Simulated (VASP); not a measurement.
# SiO2 (P-3m1) in VASP: further runs, part 2 of 2

VASP 6.6.1. Earlier steps stand in the parts before.

**3. Relaxation of cell and atoms, PBE+D3(BJ)**

Input file INCAR:

```
PREC     = Accurate       # precision mode
ENCUT    = 600            # plane-wave cutoff, eV
EDIFF    = 1E-6           # SCF threshold, eV
ISMEAR   = 0              # smearing method
SIGMA    = 0.02           # smearing width, eV
LREAL    = F              # projectors in reciprocal space
LASPH    = T              # aspherical terms in the spheres
NELM     = 60             # most SCF steps
ALGO     = Normal         # electronic algorithm
ISIF     = 3              # what is computed and relaxed
LWAVE    = F              # write WAVECAR
LCHARG   = F              # write CHGCAR
GGA      = PE             # functional
IVDW     = 12             # dispersion correction
IBRION   = 2              # ionic algorithm
NSW      = 100            # ionic steps
EDIFFG   = -0.01          # ionic threshold
```

Input file KPOINTS:

```
Automatic mesh
0
Gamma
  12 12 4
```

Input file POSCAR:

```
SiO2
1.0
    2.6866943573      0.0000000000      0.0000000000
   -1.3433471787      2.3267455656      0.0000000000
    0.0000000000      0.0000000000      9.4439165858
Si O
2 4
Direct
    0.6666666667      0.3333333333      0.7582443504
    0.3333333333      0.6666666667      0.2417556496
    0.3333333333      0.6666666667      0.8551166730
    0.0000000000      0.0000000000      0.6612687563
    0.6666666667      0.3333333333      0.1448833270
    0.0000000000      0.0000000000      0.3387312437
```

Potentials or basis: VASP PAW PBE potentials, release 64 (Si, O).

The run is started by

```sh
$ cat potpaw_PBE.64/Si/POTCAR potpaw_PBE.64/O/POTCAR > POTCAR
$ mpirun -np 1 vasp_std > vasp.out
```

OUTCAR:

```text
PREC = Accurate
   ENCUT = 600
   EDIFF = 1E-6
   ISMEAR = 0
   LREAL = F
   LASPH = T
   NELM = 60
   ISIF = 3
   GGA = PE
   IVDW = 12
   IBRION = 2
   NSW = 100
   EDIFFG = -0.01
 IVDW          = 12

 ion  position               nearest neighbor table
   1  0.667  0.333  0.758-   3 1.80   3 1.80   3 1.80   4 1.80   4 1.80   4 1.80
   2  0.333  0.667  0.242-   5 1.80   5 1.80   5 1.80   6 1.80   6 1.80   6 1.80
   3  0.333  0.667  0.855-   1 1.80   1 1.80   1 1.80
   4  0.000  0.000  0.661-   1 1.80   1 1.80   1 1.80
   5  0.667  0.333  0.145-   2 1.80   2 1.80   2 1.80
   6  0.000  0.000  0.339-   2 1.80   2 1.80   2 1.80

  LATTYP: Found a hexagonal cell.
 ALAT       =     2.6866943573
 C/A-ratio  =     3.5150692002

  Lattice vectors:

 A1 = (   2.6866943573,   0.0000000000,   0.0000000000)
 A2 = (  -1.3433471787,   2.3267455656,   0.0000000000)
 A3 = (   0.0000000000,   0.0000000000,   9.4439165858)

Analysis of symmetry for initial positions (statically):
=====================================================================
 Subroutine PRICEL returns:
 Original cell was already a primitive cell.

 Routine SETGRP: Setting up the symmetry group for a
 hexagonal supercell.

 Subroutine GETGRP returns: Found 12 space group operations
 (whereof 12 operations were pure point group operations)
 out of a pool of 24 trial point group operations.

The static configuration has the point symmetry D_3d.

Analysis of symmetry for dynamics (positions and initial velocities):
=====================================================================
 Subroutine PRICEL returns:
 Original cell was already a primitive cell.

 Routine SETGRP: Setting up the symmetry group for a
 hexagonal supercell.

 Subroutine GETGRP returns: Found 12 space group operations
 (whereof 12 operations were pure point group operations)
 out of a pool of 24 trial point group operations.

The dynamic configuration has the point symmetry D_3d.

 Subroutine INISYM returns: Found 12 space group operations
 (whereof 12 operations are pure point group operations),
 and found     1 'primitive' translations

----------------------------------------------------------------------------------------

                                     Primitive cell

  volume of cell :      59.0363

  direct lattice vectors                    reciprocal lattice vectors
     2.686694357  0.000000000  0.000000000     0.372204601  0.214892426  0.000000000
    -1.343347179  2.326745566  0.000000000     0.000000000  0.429784853  0.000000000
     0.000000000  0.000000000  9.443916586     0.000000000  0.000000000  0.105888271

  length of vectors
     2.686694357  2.686694357  9.443916586     0.429784853  0.429784853  0.105888271

  position of ions in fractional coordinates (direct lattice)
     0.666666667  0.333333333  0.758244350
     0.333333333  0.666666667  0.241755650
     0.333333333  0.666666667  0.855116673
     0.000000000  0.000000000  0.661268756
     0.666666667  0.333333333  0.144883327
     0.000000000  0.000000000  0.338731244

  ion indices of the primitive-cell ions
   primitive index   ion index
                 1           1
                 2           2
                 3           3
                 4           4
                 5           5
                 6           6

----------------------------------------------------------------------------------------

 KPOINTS: Automatic mesh

Automatic generation of k-mesh.
 Grid dimensions read from file:
 generate k-points for:   12   12    4

 Generating k-lattice:

  Cartesian coordinates                     Fractional coordinates (reciprocal lattice)
     0.031017050  0.017907702  0.000000000     0.083333333  0.000000000  0.000000000
     0.000000000  0.035815404  0.000000000     0.000000000  0.083333333  0.000000000
     0.000000000  0.000000000  0.026472068     0.000000000  0.000000000  0.250000000

  Length of vectors
     0.035815404  0.035815404  0.026472068

  Shift w.r.t. Gamma in fractional coordinates (k-lattice)
     0.000000000  0.000000000  0.000000000

 Subroutine IBZKPT returns following result:
 ===========================================

 Found     69 irreducible k-points:

 Following reciprocal coordinates:
            Coordinates               Weight
  0.000000  0.000000  0.000000      1.000000
  0.083333  0.000000  0.000000      6.000000
  0.166667  0.000000  0.000000      6.000000
  0.250000  0.000000  0.000000      6.000000
  0.333333  0.000000  0.000000      6.000000
  0.416667  0.000000  0.000000      6.000000
[... 16 lines left out ...]
  0.166667  0.000000  0.250000      6.000000
  0.000000  0.166667  0.250000      6.000000
 [... further k-points ...]
   k-points           NKPTS =     69   k-points in BZ     NKDIM =     69   number of bands    NBANDS=     20
   number of dos      NEDOS =    301   number of ions     NIONS =      6
   total plane-waves  NPLWV =  46080
   dimension x,y,z NGX =    24 NGY =   24 NGZ =   80
   dimension x,y,z NGXF=    48 NGYF=   48 NGZF=  160
   ions per type =               2   4
   NGX,Y,Z   is equivalent  to a cutoff of  14.85, 14.85, 14.08 a.u.
   NGXF,Y,Z  is equivalent  to a cutoff of  29.70, 29.70, 28.17 a.u.
 SYSTEM =  unknown system
   PREC   = accura    normal or accurate (medium, high low for compatibility)
   ISTART =      0    job   : 0-new  1-cont  2-samecut
   ICHARG =      2    charge: 1-file 2-atom 10-const
   ISPIN  =      1    spin polarized calculation?
   LNONCOLLINEAR =      F non collinear calculations
   LSORBIT =      F    spin-orbit coupling
   LASPH  =      T    aspherical Exc in radial PAW
   ENCUT  =  600.0 eV  44.10 Ry    6.64 a.u.   5.37  5.37 18.86*2*pi/ulx,y,z
   NELM   =     60;   NELMIN=  2; NELMDL= -5     # of ELM steps
   EDIFF  = 0.1E-05   stopping-criterion for ELM
   LREAL  =      F    real-space projection
   EDIFFG = -.1E-01   stopping-criterion for IOM
   NSW    =    100    number of steps for IOM
   IBRION =      2    ionic relax: 0-MD 1-quasi-New 2-CG
   NFREE  =      1    steps in history (QN), initial steepest desc. (CG)
   ISIF   =      3    stress and relaxation
   ISYM   =      2    0-nonsym 1-usesym 2-fastsym
   POTIM  = 0.5000    time-step for ionic-motion
   TEBEG  =    0.0;   TEEND  =   0.0 temperature during run
   PSTRESS=    0.0 pullay stress
   NELECT =      32.0000    total number of electrons
   NUPDOWN=      -1.0000    fix difference up-down
   EMIN   =  10.00;   EMAX   =-10.00  energy-range for DOS
   EFERMI =   0.00;   METHOD = LEGACY
   ISMEAR =     0;   SIGMA  =   0.02  broadening in eV -4-tet -1-fermi 0-gaus
   EFERMI_NEDOS =   21; number of points for ismear=-14 and -15
   IALGO  =     38    algorithm
   IMIX   =      4    mixing-type and parameters
     AMIX     =   0.40;   BMIX     =  1.00
     AMIX_MAG =   1.60;   BMIX_MAG =  1.00
  volume/ion in A,a.u.               =       9.84        66.40
  Fermi-wavevector in a.u.,A,eV,Ry     =   1.334807  2.522419 24.241623  1.781709
  Thomas-Fermi vector in A             =   2.463560
   LORBIT       =      0    0 simple, 1 ext, 2 COOP (PROOUT), +10 PAW based schemes
   GGA     = PE    functional components
   LHFCALC =     F    Hartree Fock is set to
   AEXX    =    0.0000 exact exchange contribution
   IVDW    =    12    specifies the selected vdW correction
   LEPSILON=     F    determine dielectric tensor
   LRPA    =     F    only Hartree local field effects (RPA)
 conjugate gradient relaxation of ions
 non-spin polarized calculation
 Gauss-broadening in eV      SIGMA  =   0.02
  energy-cutoff  :      600.00
  volume of cell :       59.04
 maximum number of plane-waves:      2030
 NGX is ok and might be reduce to    24
   NGX = 11   NGY = 11   NGZ = 37

--------------------------------------- Ionic step        1  -------------------------------------------

 number of electron      32.0000000 magnetization

 Free energy of the ion-electron system (eV)
  ---------------------------------------------------
  ext. energy  EPLUGINS =         0.00000000
  ---------------------------------------------------
  free energy    TOTEN  =       -45.47177573 eV

  energy without entropy =      -45.47177573  energy(sigma->0) =      -45.47177573

------------------------ aborting loop because EDIFF is reached ----------------------------------------

 Edisp (eV)   -1.09021

 E8    (eV) :    -0.3653
[... 343 lines left out ...]
--------------------------------------- Ionic step        9  -------------------------------------------

 number of electron      31.9999997 magnetization

 Free energy of the ion-electron system (eV)
  ---------------------------------------------------
  ext. energy  EPLUGINS =         0.00000000
  ---------------------------------------------------
  free energy    TOTEN  =       -45.46361566 eV

  energy without entropy =      -45.46361566  energy(sigma->0) =      -45.46361566

 E-fermi :   4.0935     XC(G=0): -10.5960

 val. band max:        3.9331142829   @ k =   0.1667   0.0000   0.0000
 cond. band min:      10.0354431006   @ k =   0.0000   0.0000   0.0000
 fundamental gap:      6.1023288177
 Fermi energy:         4.0934796755

 k-point     1 :       0.0000    0.0000    0.0000
  band No.  band energies     occupation
      1     -17.5675      2.00000
      2     -17.5062      2.00000
      3     -13.8287      2.00000
      4     -13.6740      2.00000
      5      -1.3976      2.00000
      6      -0.4598      2.00000
[... 541 lines left out ...]
     19      13.2110      0.00000
     20      13.3587      0.00000

 [... further k-points ...]

------------------------ aborting loop because EDIFF is reached ----------------------------------------

 Edisp (eV)   -1.09893

 E8    (eV) :    -0.3683
[... 29 lines left out ...]
  FREE ENERGIE OF THE ION-ELECTRON SYSTEM (eV)
  ---------------------------------------------------
  free  energy   TOTEN  =       -46.5625416267 eV

  energy  without entropy=      -46.5625416267  energy(sigma->0) =      -46.56254163

 reached required accuracy - stopping structural energy minimisation
```

Wall time 3.8 min (1 thread of AMD EPYC 9R45 (Zen 5), shared host); peak memory 0.23 GiB.

Results:

```yaml
Free_energy: -46.5625 eV
Relaxed_volume: 9.77 Å³/atom
Relaxed_cell: a = 2.689 Å, b = 2.689 Å, c = 9.356 Å, α = 90.00°, β = 90.00°, γ = 120.00°
Space_group_after_relaxing_to_0.1_Å: P-3m1 (No. 164)
Energy_gained_by_relaxing: 0.1 meV/atom
Ionic_steps: 9
Pressure_after_relaxing: 0.0 GPa
Largest_force_after_relaxing: 0.006 eV/Å
Band_gap_on_the_k_mesh: 6.10 eV (least direct gap 6.40 eV)
Dispersion_energy_per_atom: -0.183 eV
```

Forces in eV/Å, atoms in the order of the input:
```
Si   0.000  0.000 -0.003
Si   0.000  0.000  0.003
O    0.000  0.000  0.006
O    0.000  0.000 -0.001
O    0.000  0.000 -0.006
O    0.000  0.000  0.001
```

Stress tensor (GPa, compression positive):
```
-0.13  0.00  0.00
 0.00 -0.13  0.00
 0.00  0.00  0.12
```

Step by step:
```tsv
step	energy change (eV)	largest force (eV/Å)	pressure (GPa)	volume (Å³)
1	0.0000	0.0157	0.27	59.04
2	0.0000	0.0223	-0.53	59.18
3	-0.0002	0.0051	-0.15	59.11
4	-0.0002	0.0219	-0.07	59.07
5	-0.0002	0.0296	-0.04	59.05
6	-0.0003	0.0254	-0.05	59.02
7	-0.0005	0.0245	-0.07	58.90
8	-0.0005	0.0364	-0.11	58.68
9	-0.0006	0.0062	-0.04	58.61
```

Final structure:
```xyz
6
Lattice="2.6895 0.0000 0.0000 -1.3447 2.3291 0.0000 0.0000 0.0000 9.3560" Properties=species:S:1:pos:R:3 pbc="T T T"
Si    1.3447    0.7764    7.0951
Si    0.0000    1.5528    2.2609
O     0.0000    1.5528    8.0088
O     2.6895    0.0000    6.1802
O     1.3447    0.7764    1.3471
O     0.0000    0.0000    3.1758
```

Levels at points of the mesh, in eV from the valence-band top:
```csv
k point,band 14,band 15,band 16,band 17,band 18,band 19
"(0.00, 0.00, 0.00)",-1.25,-1.25,-0.29,6.10,7.01,8.15
"(0.50, 0.00, 0.00)",-1.64,-1.17,-1.13,7.66,7.79,10.08
"(0.00, 0.00, 0.50)",-1.24,-0.98,-0.78,6.53,6.56,8.10
"(0.50, 0.00, 0.50)",-1.66,-1.49,-0.89,7.62,7.81,9.84
```

A k mesh can miss the band edges.
